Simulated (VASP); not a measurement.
# Mg16O in VASP: notebook, part 2 of 2

VASP 6.6.1. The steps go on from the part before.

## Step 3: Single point, PBE

INCAR reads:

```
  PREC = Accurate
  ENCUT = 520
  EDIFF = 1E-6
  ISMEAR = 0
  SIGMA = 0.1
  LREAL = Auto
  LASPH = True
  NELM = 80
  ALGO = Normal
  ISIF = 2
  LWAVE = False
  LCHARG = False
  LDIPOL = True
  IDIPOL = 3
  DIPOL = 0.5 0.5 0.336
  GGA = PE
  NBANDS = 33
```

KPOINTS reads:

```
Automatic mesh
0
Gamma
  6 6 1
```

POSCAR reads:

```
Mg16O
1.0
    6.4201385705      0.0000000000      0.0000000000
   -3.2100692852      5.5600030979      0.0000000000
    0.0000000000      0.0000000000     24.7147783802
Mg O
16 1
Direct
    0.3333333333      0.1666666667      0.1618464847
    0.3333333333      0.6666666667      0.1618464847
    0.8333333333      0.1666666667      0.1618464847
    0.8333333333      0.6666666667      0.1618464847
    0.1666666667      0.3333333333      0.2657906286
    0.1666666667      0.8333333333      0.2657906286
    0.6666666667      0.3333333333      0.2657906286
    0.6666666667      0.8333333333      0.2657906286
    0.3333333333      0.1666666667      0.3682830748
    0.3333333333      0.6666666667      0.3682830748
    0.8333333333      0.1666666667      0.3682830748
    0.8333333333      0.6666666667      0.3682830748
    0.1666666667      0.3333333333      0.4739989249
    0.1666666667      0.8333333333      0.4739989249
    0.6666666667      0.3333333333      0.4739989249
    0.6666666667      0.8333333333      0.4739989249
    0.6111111111     -0.1111111111      0.6289669339
```

Potentials or basis: VASP PAW PBE potentials, release 64 (Mg, O).

Launch:

```sh
> cat potpaw_PBE.64/Mg/POTCAR potpaw_PBE.64/O/POTCAR > POTCAR
> mpirun -np 1 vasp_std > vasp.out
```

OUTCAR:

```text
PREC = Accurate
   ENCUT = 520
   EDIFF = 1E-6
   ISMEAR = 0
   LREAL = Auto
   LASPH = True
   NELM = 80
   ISIF = 2
   GGA = PE

 ion  position               nearest neighbor table
   1  0.333  0.167  0.162-   5 3.17   7 3.17   6 3.17   3 3.21   3 3.21   2 3.21   2 3.21   4 3.21
                             4 3.21
   2  0.333  0.667  0.162-   6 3.17   8 3.17   5 3.17   4 3.21   4 3.21   1 3.21   1 3.21   3 3.21
                             3 3.21
   3  0.833  0.167  0.162-   7 3.17   5 3.17   8 3.17   1 3.21   1 3.21   4 3.21   4 3.21   2 3.21
                             2 3.21
   4  0.833  0.667  0.162-   8 3.17   6 3.17   7 3.17   2 3.21   2 3.21   3 3.21   3 3.21   1 3.21
                             1 3.21
   5  0.167  0.333  0.266-   9 3.14  11 3.14  10 3.14   1 3.17   3 3.17   2 3.17   7 3.21   7 3.21
                             6 3.21   6 3.21   8 3.21   8 3.21
   6  0.167  0.833  0.266-  10 3.14  12 3.14   9 3.14   2 3.17   4 3.17   1 3.17   8 3.21   8 3.21
                             5 3.21   5 3.21   7 3.21   7 3.21
   7  0.667  0.333  0.266-  11 3.14   9 3.14  12 3.14   3 3.17   1 3.17   4 3.17   5 3.21   5 3.21
                             8 3.21   8 3.21   6 3.21   6 3.21
   8  0.667  0.833  0.266-  12 3.14  10 3.14  11 3.14   4 3.17   2 3.17   3 3.17   6 3.21   6 3.21
                             7 3.21   7 3.21   5 3.21   5 3.21
   9  0.333  0.167  0.368-   5 3.14   7 3.14   6 3.14  13 3.20  15 3.20  14 3.20  11 3.21  11 3.21
                            10 3.21  10 3.21  12 3.21  12 3.21
  10  0.333  0.667  0.368-   6 3.14   8 3.14   5 3.14  14 3.20  16 3.20  13 3.20  12 3.21  12 3.21
                             9 3.21   9 3.21  11 3.21  11 3.21
  11  0.833  0.167  0.368-   7 3.14   5 3.14   8 3.14  15 3.20  13 3.20  16 3.20   9 3.21   9 3.21
                            12 3.21  12 3.21  10 3.21  10 3.21
  12  0.833  0.667  0.368-   8 3.14   6 3.14   7 3.14  16 3.20  14 3.20  15 3.20  10 3.21  10 3.21
                            11 3.21  11 3.21   9 3.21   9 3.21
  13  0.167  0.333  0.474-   9 3.20  11 3.20  10 3.20  15 3.21  15 3.21  14 3.21  14 3.21  16 3.21
                            16 3.21
  14  0.167  0.833  0.474-  10 3.20  12 3.20   9 3.20  16 3.21  16 3.21  13 3.21  13 3.21  15 3.21
                            15 3.21
  15  0.667  0.333  0.474-  11 3.20   9 3.20  12 3.20  13 3.21  13 3.21  16 3.21  16 3.21  14 3.21
                            14 3.21
  16  0.667  0.833  0.474-  12 3.20  10 3.20  11 3.20  14 3.21  14 3.21  15 3.21  15 3.21  13 3.21
                            13 3.21
[... 203 lines left out ...]
  ---------------------------------------------------
  ext. energy  EPLUGINS =         0.00000000
  ---------------------------------------------------
  free energy    TOTEN  =       -22.91408794 eV

  energy without entropy =      -22.75355643  energy(sigma->0) =      -22.83382219

 E-fermi :  -1.9433     XC(G=0):  -4.4639

 val. band max:       -1.9593742546   @ k =  -0.3333   0.3333   0.0000
 cond. band min:      -1.9416604470   @ k =   0.1667   0.1667   0.0000
 fundamental gap:      0.0177138076
 Fermi energy:        -1.9433395996

 k-point     1 :       0.0000    0.0000    0.0000
  band No.  band energies     occupation
      1     -16.7578      2.00000
      2      -8.5799      2.00000
      3      -7.7437      2.00000
      4      -6.4363      2.00000
      5      -4.5691      2.00000
      6      -3.8477      2.00000
[... 431 lines left out ...]
     30       0.9596      0.00000
     31       1.0131      0.00000
 [bands above 31 left out]

------------------------ aborting loop because EDIFF is reached ----------------------------------------

 vacuum level on the upper side and lower side of the slab       (xc-potential included)         1.880        -1.909

  FORCE on cell =-STRESS in cart. coord.  units (eV):
  Direction    XX          YY          ZZ          XY          YZ          ZX
  --------------------------------------------------------------------------------------
  -------------------------------------------------------------------------------------
  Total       -4.1082974     -4.0957326     -0.5027027      0.0108814     -0.0241576      0.0418422
  in kB       -7.4609874     -7.4381687     -0.9129471      0.0197615     -0.0438721      0.0759887
  external PRESSURE =      -5.2707011 kB  Pullay stress =       0.0000000 kB

 VOLUME and BASIS-vectors are now :
 -----------------------------------------------------------------------------
  energy-cutoff  :      520.00
  volume of cell :      882.22
      direct lattice vectors                 reciprocal lattice vectors
     6.420138570  0.000000000  0.000000000     0.155759878  0.089928007  0.000000000
    -3.210069285  5.560003098  0.000000000     0.000000000  0.179856015  0.000000000
     0.000000000  0.000000000 24.714778380     0.000000000  0.000000000  0.040461621

 POSITION                                       TOTAL-FORCE (eV/Angst)
 -----------------------------------------------------------------------------------
      1.60503      0.92667      4.00000         0.007096     -0.004097     -0.086463
     -0.00000      3.70667      4.00000         0.011537      0.014790     -0.090393
      4.81510      0.92667      4.00000        -0.007040     -0.017386     -0.090393
      3.21007      3.70667      4.00000        -0.011689      0.006749     -0.093050
      0.00000      1.85333      6.56896         0.001846     -0.001066     -0.022182
     -1.60503      4.63334      6.56896         0.003794      0.004429     -0.017070
[... 9 lines left out ...]
      1.60503      4.63334     11.71478        -0.023420      0.013521      0.428588
      1.07002      4.94222     15.54478         0.010130     -0.005849     -0.746255
 -----------------------------------------------------------------------------------
    total drift:                               -0.000336      0.000194      0.018600

  FREE ENERGIE OF THE ION-ELECTRON SYSTEM (eV)
  ---------------------------------------------------
  free  energy   TOTEN  =       -22.9140879393 eV

  energy  without entropy=      -22.7535564328  energy(sigma->0) =      -22.83382219

 vacuum level on the upper side and lower side of the slab         5.684         1.814
```

OSZICAR:

```text
N       E                     dE             d eps       ncg     rms          rms(c)
DAV:   1     0.115869162662E+03    0.11587E+03   -0.99560E+03   858   0.764E+02
DAV:   2    -0.150473598186E+01   -0.11737E+03   -0.11111E+03  1120   0.114E+02
DAV:   3    -0.288262721407E+02   -0.27322E+02   -0.24895E+02  1267   0.377E+01
[... 27 lines left out ...]
DAV:  31    -0.229140790511E+02   -0.13799E-05   -0.79091E-06   791   0.553E-03    0.178E-02
DAV:  32    -0.229140820722E+02   -0.30211E-05   -0.14758E-06   808   0.431E-03    0.642E-03
DAV:  33    -0.229140852423E+02   -0.31701E-05   -0.66670E-07   826   0.190E-03    0.274E-03
DAV:  34    -0.229140877029E+02   -0.24606E-05   -0.20099E-06   776   0.163E-03    0.184E-02
DAV:  35    -0.229140879393E+02   -0.23635E-06   -0.35027E-06   686   0.157E-03
   1 F= -.22914088E+02 E0= -.22833822E+02  d E =-.160532E+00
```

stdout:

```text
POSCAR found type information on POSCAR MgO
 POSCAR found :  2 types and      17 ions
 scaLAPACK will be used
 LDA part: xc-table for (Slater+PW92), standard interpolation
 POSCAR, INCAR and KPOINTS ok, starting setup
 FFT: planning ... GRIDC
 FFT: planning ... GRID_SOFT
 FFT: planning ... GRID
 WAVECAR not read
 entering main loop
```

Run time: 11 min. Hardware: 1 thread of Intel Xeon 6975P-C (Granite Rapids), shared host; peak memory 0.94 GiB.

Results:

```yaml
Free_energy: -22.9141 eV
Largest_force: 0.746 eV/Å
Band_gap_on_the_k_mesh: zero (bands 19 and 20 overlap by 0.37 eV)
```

Forces on the atoms (eV/Å):
```
Mg   0.007 -0.004 -0.086
Mg   0.012  0.015 -0.090
Mg  -0.007 -0.017 -0.090
Mg  -0.012  0.007 -0.093
Mg   0.002 -0.001 -0.022
Mg   0.004  0.004 -0.017
Mg  -0.002 -0.005 -0.017
Mg  -0.004  0.002 -0.005
Mg   0.001 -0.001  0.064
Mg   0.002  0.002  0.078
Mg  -0.001 -0.002  0.078
Mg  -0.002  0.001  0.062
Mg  -0.003  0.002  0.138
Mg   0.009 -0.005  0.159
Mg   0.009 -0.005  0.159
Mg  -0.023  0.014  0.429
O    0.010 -0.006 -0.746
```

Levels at points of the mesh, in eV from the Fermi level:
```tsv
k point	band 17	band 18	band 19	band 20	band 21	band 22
(0.00, 0.00, 0.00)	-1.09	-0.84	-0.10	-0.05	-0.04	0.23
(0.50, 0.00, 0.00)	-0.07	-0.05	0.33	0.39	0.63	0.64
(0.50, 0.50, 0.00)	-0.07	-0.05	0.33	0.39	0.63	0.64
```
